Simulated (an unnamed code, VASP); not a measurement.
One calculation of RbYAgC6N6, two programs

File INCAR:

```
SYSTEM = RbYAgC6N6
ALGO = Normal
EDIFF = 1E-7
ENCUT = 520
GGA = PE
ISIF = 2
ISMEAR = 0
ISPIN = 2
LASPH = .TRUE.
LCHARG = .FALSE.
LMAXMIX = 4
LORBIT = 11
LREAL = Auto
LWAVE = .FALSE.
MAGMOM = 0 0 1 0 0 0 0 0 0 0 0 0 0 0 0
NBANDS = 60
NELM = 150
PREC = Accurate
SIGMA = 0.1
```

The input KPOINTS:

```
k-points
0
G
  4 4 4
  0 0 0
```

The input POSCAR:

```
RbYAgC6N6
1.0
    0.0000000000      5.4020000000      5.4020000000
    5.4020000000      0.0000000000      5.4020000000
    5.4020000000      5.4020000000      0.0000000000
Rb Y Ag C N
1 1 1 6 6
Direct
    0.7500000000      0.7500000000      0.7500000000
    0.5000000000      0.5000000000      0.5000000000
    0.0000000000      0.0000000000      0.0000000000
    0.8128470900      0.1871529100      0.1871529100
    0.1871529100      0.1871529100      0.8128470900
    0.8128470900      0.1871529100      0.8128470900
    0.1871529100      0.8128470900      0.8128470900
    0.8128470900      0.8128470900      0.1871529100
    0.1871529100      0.8128470900      0.1871529100
    0.7045538700      0.2954461300      0.2954461300
    0.2954461300      0.2954461300      0.7045538700
    0.7045538700      0.2954461300      0.7045538700
    0.2954461300      0.7045538700      0.7045538700
    0.7045538700      0.7045538700      0.2954461300
    0.2954461300      0.7045538700      0.2954461300
```

Input for the unnamed code:

```yaml
crystal:
  lattice:
    - [0.0, 5.402, 5.402]
    - [5.402, 0.0, 5.402]
    - [5.402, 5.402, 0.0]
  atoms:
    - { symbol: Rb, position: [0.75, 0.75, 0.75] }
    - { symbol: "Y", position: [0.5, 0.5, 0.5] }
    - { symbol: Ag, position: [0.0, 0.0, 0.0], spin: 1.0 }
    - { symbol: C, position: [0.81284709, 0.18715291, 0.18715291] }
    - { symbol: C, position: [0.18715291, 0.18715291, 0.81284709] }
    - { symbol: C, position: [0.81284709, 0.18715291, 0.81284709] }
    - { symbol: C, position: [0.18715291, 0.81284709, 0.81284709] }
    - { symbol: C, position: [0.81284709, 0.81284709, 0.18715291] }
    - { symbol: C, position: [0.18715291, 0.81284709, 0.18715291] }
    - { symbol: "N", position: [0.70455387, 0.29544613, 0.29544613] }
    - { symbol: "N", position: [0.29544613, 0.29544613, 0.70455387] }
    - { symbol: "N", position: [0.70455387, 0.29544613, 0.70455387] }
    - { symbol: "N", position: [0.29544613, 0.70455387, 0.70455387] }
    - { symbol: "N", position: [0.70455387, 0.70455387, 0.29544613] }
    - { symbol: "N", position: [0.29544613, 0.70455387, 0.29544613] }
basis:
  ecutwfc: 420
kpoints:
  mp_grid: { grid: [4, 4, 4] }
hamiltonian:
  xc: pbe
scf:
  occupations: { method: gaussian, width: 0.1 }
  lower_state_search: "off"
output:
  forces: true
  stress: true
  eigenvalues: true
  populations: true
magnetization:
  spin_polarized: true
```

Alike in both runs: task single point; functional PBE; k mesh 4 × 4 × 4; occupations gaussian, width 0.1 eV; collinear spin.

```csv
,VASP,unnamed code
version,VASP 6.6.1,unnamed code
potentials or method,"VASP PAW PBE potentials, release 64 (Rb_sv, Y_sv, Ag, C, N)","scalar-relativistic, plane waves, PAW"
plane-wave cutoff (eV),520,420
valence electrons in the cell,85,93
```

The unnamed code gave:

- gap on the k mesh at the Fermi level (eV): none
- pressure (GPa): 13.7
- rms of the force components (eV/Å): 1.304
- net moment per atom (μB): 0.07
- size of the moment on the site where the two differ most (μB): 0.03

Task: Which values does VASP return?

Result: gap on the k mesh at the Fermi level (eV): none; pressure (GPa): 14.0; rms of the force components (eV/Å): 1.115; net moment per atom (μB): 0.07; size of the moment on the site where the two differ most (μB): 0.07.

Site moments also hang on the region over which each program counts them. Atom by atom the forces differ by 0.213 eV/Å (rms over components). A gap of «none» marks a metal or a gap that the smearing closes. VASP's potentials hold 85 valence electrons a cell and the unnamed code's 93, so a difference there can come from the potentials and not from the codes.

Noted on VASP's run: the standard files for N, O and F lose accuracy on very short bonds.

Time and hardware:

|  | unnamed code | VASP |
| --- | --- | --- |
| wall time | 39 s | not given |
| run on | 1 thread | 1 core |
| processor | AMD EPYC 7B13 (Zen 3) | Intel Xeon Platinum 8259CL (Skylake/Cascade Lake) |
| launch command | `dft run input.yaml --threads 1 --pin off --max-ram 2560MiB --backend cpu --events-out ev --progress --plain --runs-dir out` | `mpirun -np 1 vasp_std > vasp.out` |

Each time is that of a single run on a host shared with other jobs, which can slow it. A run may also have computed things that aren't shown. The unnamed code was a development build.
